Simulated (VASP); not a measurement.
# LiBr (Fm-3m) in VASP: electric field gradients with r2SCAN+D3(BJ)

Aim: the electric field gradients of LiBr with r2SCAN+D3(BJ).

Everything below comes from runs of VASP 6.6.1. Logs are shortened: lines on timing, memory, paths and dates and some standing lists are left out, and cuts for length are marked.

### Step 1. The cell of the first run

It takes space group Fm-3m (No. 225, cubic). Conventional cell: a = 5.272 Å, b = 5.272 Å, c = 5.272 Å, α = 90.00°, β = 90.00°, γ = 90.00°. Br (site symmetry m-3m) has 6 Li at 2.64 Å within 3.5 Å. Within 3.5 Å of Li (site symmetry m-3m) lie 6 Br at 2.64 Å.

### Step 2. Electric field gradients, r2SCAN+D3(BJ) (18.31 Å³/atom)

File POSCAR:

```
LiBr
1.0
    0.0000000000      2.6359038050      2.6359038050
    2.6359038050      0.0000000000      2.6359038050
    2.6359038050      2.6359038050      0.0000000000
Br Li
1 1
Direct
    0.5000000000      0.5000000000      0.5000000000
    0.0000000000      0.0000000000      0.0000000000
```

File INCAR.step1:

```
SYSTEM = LiBr
PREC     = Accurate       ! precision mode
ENCUT    = 720            ! plane-wave cutoff, eV
ISMEAR   = -1             ! smearing method
SIGMA    = 0.05           ! smearing width, eV
LREAL    = .FALSE.        ! projectors in reciprocal space
LASPH    = .TRUE.         ! aspherical terms in the spheres
NELM     = 120            ! most SCF steps
NBANDS   = 12             ! bands
GGA      = PE             ! functional
ALGO     = Normal         ! electronic algorithm
EDIFF    = 1E-5           ! SCF threshold, eV
LWAVE    = .TRUE.         ! write WAVECAR
LCHARG   = .FALSE.        ! write CHGCAR
GGA_COMPAT= .FALSE.
```

File INCAR.step2:

```
SYSTEM = LiBr
PREC     = Accurate       ! precision mode
ENCUT    = 720            ! plane-wave cutoff, eV
EDIFF    = 1E-8           ! SCF threshold, eV
ISMEAR   = -1             ! smearing method
SIGMA    = 0.05           ! smearing width, eV
LREAL    = .FALSE.        ! projectors in reciprocal space
LASPH    = .TRUE.         ! aspherical terms in the spheres
NELM     = 120            ! most SCF steps
ALGO     = Normal         ! electronic algorithm
ISIF     = 2              ! what is computed and relaxed
LWAVE    = .FALSE.        ! write WAVECAR
LCHARG   = .FALSE.        ! write CHGCAR
METAGGA  = R2SCAN         ! meta-GGA
LMIXTAU  = .TRUE.       
IVDW     = 12             ! dispersion correction
VDW_S6   = 1.0          
VDW_S8   = 0.78981345   
VDW_A1   = 0.49484001   
VDW_A2   = 5.73083694   
LEFG     = .TRUE.       
NBANDS   = 12             ! bands
ISTART   = 1            
GGA_COMPAT= .FALSE.
```

File KPOINTS:

```
regular mesh
0
G
  8 8 8
  0 0 0
```

Potentials or basis: VASP PAW PBE potentials, release 64 (Br, Li_sv).

The run is started by

```sh
> cat potpaw_PBE.64/Br/POTCAR potpaw_PBE.64/Li_sv/POTCAR > POTCAR
> cp INCAR.step1 INCAR
> mpirun -np 1 vasp_std > vasp.out
> cp INCAR.step2 INCAR
> mpirun -np 1 vasp_std > vasp.out
```

OUTCAR:

```text
SYSTEM = LiBr
   PREC = Accurate
   ENCUT = 720
   EDIFF = 1E-8
   ISMEAR = -1
   LREAL = .FALSE.
   LASPH = .TRUE.
   NELM = 120
   ISIF = 2
   METAGGA = R2SCAN
   IVDW = 12
   ISTART = 1
 IVDW          = 12

 ion  position               nearest neighbor table
   1  0.500  0.500  0.500-   2 2.64   2 2.64   2 2.64   2 2.64   2 2.64   2 2.64
   2  0.000  0.000  0.000-   1 2.64   1 2.64   1 2.64   1 2.64   1 2.64   1 2.64

  LATTYP: Found a face centered cubic cell.
 ALAT       =     5.2718076100

  Lattice vectors:

 A1 = (   0.0000000000,   2.6359038050,   2.6359038050)
 A2 = (   2.6359038050,   0.0000000000,   2.6359038050)
 A3 = (   2.6359038050,   2.6359038050,   0.0000000000)

Analysis of symmetry for initial positions (statically):
=====================================================================
 Subroutine PRICEL returns:
 Original cell was already a primitive cell.

 Routine SETGRP: Setting up the symmetry group for a
 face centered cubic supercell.

 Subroutine GETGRP returns: Found 48 space group operations
 (whereof 48 operations were pure point group operations)
 out of a pool of 48 trial point group operations.

The static configuration has the point symmetry O_h .

Analysis of symmetry for dynamics (positions and initial velocities):
=====================================================================
 Subroutine PRICEL returns:
 Original cell was already a primitive cell.

 Routine SETGRP: Setting up the symmetry group for a
 face centered cubic supercell.

 Subroutine GETGRP returns: Found 48 space group operations
 (whereof 48 operations were pure point group operations)
 out of a pool of 48 trial point group operations.

The dynamic configuration has the point symmetry O_h .

 Subroutine INISYM returns: Found 48 space group operations
 (whereof 48 operations are pure point group operations),
 and found     1 'primitive' translations

----------------------------------------------------------------------------------------

                                     Primitive cell

  volume of cell :      36.6285

  direct lattice vectors                    reciprocal lattice vectors
     0.000000000  2.635903805  2.635903805    -0.189688258  0.189688258  0.189688258
     2.635903805  0.000000000  2.635903805     0.189688258 -0.189688258  0.189688258
     2.635903805  2.635903805  0.000000000     0.189688258  0.189688258 -0.189688258

  length of vectors
     3.727730910  3.727730910  3.727730910     0.328549700  0.328549700  0.328549700

  position of ions in fractional coordinates (direct lattice)
     0.500000000  0.500000000  0.500000000
     0.000000000  0.000000000  0.000000000

  ion indices of the primitive-cell ions
   primitive index   ion index
                 1           1
                 2           2

----------------------------------------------------------------------------------------

 KPOINTS: regular mesh

Automatic generation of k-mesh.
 Grid dimensions read from file:
 generate k-points for:    8    8    8

 Generating k-lattice:

  Cartesian coordinates                     Fractional coordinates (reciprocal lattice)
    -0.023711032  0.023711032  0.023711032     0.125000000  0.000000000  0.000000000
     0.023711032 -0.023711032  0.023711032     0.000000000  0.125000000  0.000000000
     0.023711032  0.023711032 -0.023711032     0.000000000  0.000000000  0.125000000

  Length of vectors
     0.041068712  0.041068712  0.041068712

  Shift w.r.t. Gamma in fractional coordinates (k-lattice)
     0.000000000  0.000000000  0.000000000

 Subroutine IBZKPT returns following result:
 ===========================================

 Found     29 irreducible k-points:

 Following reciprocal coordinates:
            Coordinates               Weight
  0.000000  0.000000  0.000000      1.000000
  0.125000  0.000000  0.000000      8.000000
  0.250000  0.000000  0.000000      8.000000
  0.375000  0.000000  0.000000      8.000000
  0.500000  0.000000  0.000000      4.000000
  0.125000  0.125000  0.000000      6.000000
[... 16 lines left out ...]
  0.500000  0.250000  0.125000     48.000000
 -0.375000  0.250000  0.125000     24.000000
 [... further k-points ...]
   k-points           NKPTS =     29   k-points in BZ     NKDIM =     29   number of bands    NBANDS=     12
   number of dos      NEDOS =    301   number of ions     NIONS =      2
   total plane-waves  NPLWV =  46656
   dimension x,y,z NGX =    36 NGY =   36 NGZ =   36
   dimension x,y,z NGXF=    72 NGYF=   72 NGZF=   72
   ions per type =               1   1
   NGX,Y,Z   is equivalent  to a cutoff of  16.05, 16.05, 16.05 a.u.
   NGXF,Y,Z  is equivalent  to a cutoff of  32.11, 32.11, 32.11 a.u.
 SYSTEM =  LiBr
   PREC   = accura    normal or accurate (medium, high low for compatibility)
   ISTART =      1    job   : 0-new  1-cont  2-samecut
   ICHARG =      0    charge: 1-file 2-atom 10-const
   ISPIN  =      1    spin polarized calculation?
   LNONCOLLINEAR =      F non collinear calculations
   LSORBIT =      F    spin-orbit coupling
   LASPH  =      T    aspherical Exc in radial PAW
   ENCUT  =  720.0 eV  52.92 Ry    7.27 a.u.   8.16  8.16  8.16*2*pi/ulx,y,z
   NELM   =    120;   NELMIN=  2; NELMDL=  0     # of ELM steps
   EDIFF  = 0.1E-07   stopping-criterion for ELM
   LREAL  =      F    real-space projection
   EDIFFG = 0.1E-06   stopping-criterion for IOM
   NSW    =      0    number of steps for IOM
   IBRION =     -1    ionic relax: 0-MD 1-quasi-New 2-CG
   NFREE  =      0    steps in history (QN), initial steepest desc. (CG)
   ISIF   =      2    stress and relaxation
   ISYM   =      2    0-nonsym 1-usesym 2-fastsym
   POTIM  = 0.5000    time-step for ionic-motion
   TEBEG  =    0.0;   TEEND  =   0.0 temperature during run
   PSTRESS=    0.0 pullay stress
   NELECT =      10.0000    total number of electrons
   NUPDOWN=      -1.0000    fix difference up-down
   EMIN   =  10.00;   EMAX   =-10.00  energy-range for DOS
   EFERMI =   0.00;   METHOD = LEGACY
   ISMEAR =    -1;   SIGMA  =   0.05  broadening in eV -4-tet -1-fermi 0-gaus
   EFERMI_NEDOS =   21; number of points for ismear=-14 and -15
   IALGO  =     38    algorithm
   IMIX   =      4    mixing-type and parameters
     AMIX     =   0.40;   BMIX     =  1.00
     AMIX_MAG =   1.60;   BMIX_MAG =  1.00
  volume/ion in A,a.u.               =      18.31       123.59
  Fermi-wavevector in a.u.,A,eV,Ry     =   1.062026  2.006939 15.346010  1.127900
  Thomas-Fermi vector in A             =   2.197463
   LORBIT       =      0    0 simple, 1 ext, 2 COOP (PROOUT), +10 PAW based schemes
   METAGGA = R2SCAN    functional components
   LHFCALC =     F    Hartree Fock is set to
   AEXX    =    0.0000 exact exchange contribution
   IVDW    =    12    specifies the selected vdW correction
   LEPSILON=     F    determine dielectric tensor
   LRPA    =     F    only Hartree local field effects (RPA)
 non-spin polarized calculation
  energy-cutoff  :      720.00
  volume of cell :       36.63
 maximum number of plane-waves:      1639
 NGX is ok and might be reduce to    36
   NGX = 17   NGY = 17   NGZ = 17

 number of electron       9.9999999 magnetization

 Free energy of the ion-electron system (eV)
  ---------------------------------------------------
  ext. energy  EPLUGINS =         0.00000000
  ---------------------------------------------------
  free energy    TOTEN  =       -19.11003626 eV

  energy without entropy =      -19.11003626  energy(sigma->0) =      -19.11003626

 E-fermi :   2.1125     XC(G=0):  -9.3760

 val. band max:        0.9047067228   @ k =   0.0000   0.0000   0.0000
 cond. band min:       7.3733635099   @ k =   0.5000   0.0000   0.0000
 fundamental gap:      6.4686567872
 Fermi energy:         2.1125380372

 k-point     1 :       0.0000    0.0000    0.0000
  band No.  band energies     occupation
      1     -44.7100      2.00000
      2     -13.4924      2.00000
      3       0.9047      2.00000
      4       0.9047      2.00000
      5       0.9047      2.00000
      6       7.4879      0.00000
      7      12.1965      0.00000
      8      12.1965      0.00000
      9      12.1965      0.00000
     10      14.9560      0.00000
     11      14.9560      0.00000
     12      14.9560      0.00000

 k-point     2 :       0.1250    0.0000    0.0000
  band No.  band energies     occupation
      1     -44.7097      2.00000
      2     -13.4046      2.00000
      3       0.2276      2.00000
      4       0.8483      2.00000
      5       0.8483      2.00000
      6       7.9901      0.00000
      7      11.5713      0.00000
      8      12.1817      0.00000
      9      12.1817      0.00000
     10      13.4410      0.00000
     11      13.4410      0.00000
     12      15.2992      0.00000
[... 301 lines left out ...]
 k-point    23 :       0.5000    0.2500    0.1250
  band No.  band energies     occupation
      1     -44.7079      2.00000
      2     -12.7806      2.00000
      3      -1.9733      2.00000
      4      -0.6630      2.00000
      5       0.2452      2.00000
      6       9.1876      0.00000
      7       9.7953      0.00000
      8      11.0833      0.00000
      9      12.5353      0.00000
     10      15.2865      0.00000
     11      18.1115      0.00000
     12      18.5958      0.00000

 k-point    24 :      -0.3750    0.2500    0.1250
  band No.  band energies     occupation
      1     -44.7077      2.00000
      2     -12.6863      2.00000
      3      -2.2618      2.00000
      4      -0.7753      2.00000
      5       0.1285      2.00000
      6       8.9561      0.00000
      7       9.7665      0.00000
      8      11.2529      0.00000
      9      13.3142      0.00000
     10      15.9809      0.00000
     11      16.9283      0.00000
     12      19.2624      0.00000

 [... further k-points ...]

------------------------ aborting loop because EDIFF is reached ----------------------------------------

 Edisp (eV)   -0.25554

 E8    (eV) :    -0.0791

  FORCE on cell =-STRESS in cart. coord.  units (eV):
  Direction    XX          YY          ZZ          XY          YZ          ZX
  --------------------------------------------------------------------------------------
  -------------------------------------------------------------------------------------
  Total       0.62700     0.62700     0.62700    -0.00000     0.00000     0.00000
  in kB      27.42567    27.42567    27.42567    -0.00000     0.00000     0.00000
  external pressure =       27.43 kB  Pullay stress =        0.00 kB

 VOLUME and BASIS-vectors are now :
 -----------------------------------------------------------------------------
  energy-cutoff  :      720.00
  volume of cell :       36.63
      direct lattice vectors                 reciprocal lattice vectors
     0.000000000  2.635903805  2.635903805    -0.189688258  0.189688258  0.189688258
     2.635903805  0.000000000  2.635903805     0.189688258 -0.189688258  0.189688258
     2.635903805  2.635903805  0.000000000     0.189688258  0.189688258 -0.189688258

 POSITION                                       TOTAL-FORCE (eV/Angst)
 -----------------------------------------------------------------------------------
      2.63590      2.63590      2.63590        -0.000000     -0.000000     -0.000000
      0.00000      0.00000      0.00000         0.000000      0.000000      0.000000
 -----------------------------------------------------------------------------------
    total drift:                                0.000000      0.000000      0.000000

  FREE ENERGIE OF THE ION-ELECTRON SYSTEM (eV)
  ---------------------------------------------------
  free  energy   TOTEN  =       -19.3655723920 eV

  energy  without entropy=      -19.3655723920  energy(sigma->0) =      -19.36557239

 Electric field gradients (V/A^2)
---------------------------------------------------------------------
 ion       V_xx      V_yy      V_zz      V_xy      V_xz      V_yz
---------------------------------------------------------------------
   1      -0.000     0.000     0.000     0.000     0.000     0.000
   2       0.000     0.000    -0.000    -0.002    -0.002    -0.002
---------------------------------------------------------------------

 Electric field gradients after diagonalization (V/A^2)
 (convention: |V_zz| > |V_xx| > |V_yy|)
----------------------------------------------------------------------
 ion       V_xx      V_yy      V_zz     asymmetry (V_yy - V_xx)/ V_zz
----------------------------------------------------------------------
   1      -0.000    -0.000     0.001       0.000
   2       0.002     0.002    -0.004       0.000
----------------------------------------------------------------------

           NMR quadrupolar parameters

 Cq : quadrupolar parameter    Cq=e*Q*V_zz/h
 eta: asymmetry parameters     (V_yy - V_xx)/ V_zz
 Q  : nuclear electric quadrupole moment in mb (millibarn)
----------------------------------------------------------------------
 ion       Cq(MHz)       eta       Q (mb)
----------------------------------------------------------------------
   1       0.000       0.000       1.000
   2      -0.000       0.000       1.000
----------------------------------------------------------------------
```

It took 2.9 min on 1 thread of AMD EPYC 7R43 (Zen 3), shared host; peak memory 0.19 GiB.

Results:

```
Free energy                             : -19.3656 eV
Pressure                                : 2.7 GPa
Band gap on the k mesh                  : 6.47 eV (least direct gap 6.58 eV)
Largest electric field gradient by atom : under 0.05 V/Å² on every atom
Dispersion energy per atom              : -0.128 eV
```

Levels at points of the mesh, in eV from the valence-band top:
```
           k point  band 1  band 2  band 3  band 4  band 5  band 6  band 7  band 8  band 9  band 10
(0.00, 0.00, 0.00)  -45.61  -14.40    0.00    0.00    0.00    6.58   11.29   11.29   11.29    14.05
(0.50, 0.00, 0.00)  -45.61  -13.73   -3.48   -0.35   -0.35    6.47    8.89    8.89   14.44    15.76
(0.50, 0.50, 0.00)  -45.61  -13.44   -3.55   -1.43   -1.43    7.31    7.51   13.92   14.59    14.59
```

Caveat: the PAW data sets were made with another functional, which shifts forces and pressure a little. A k mesh can miss the band edges.
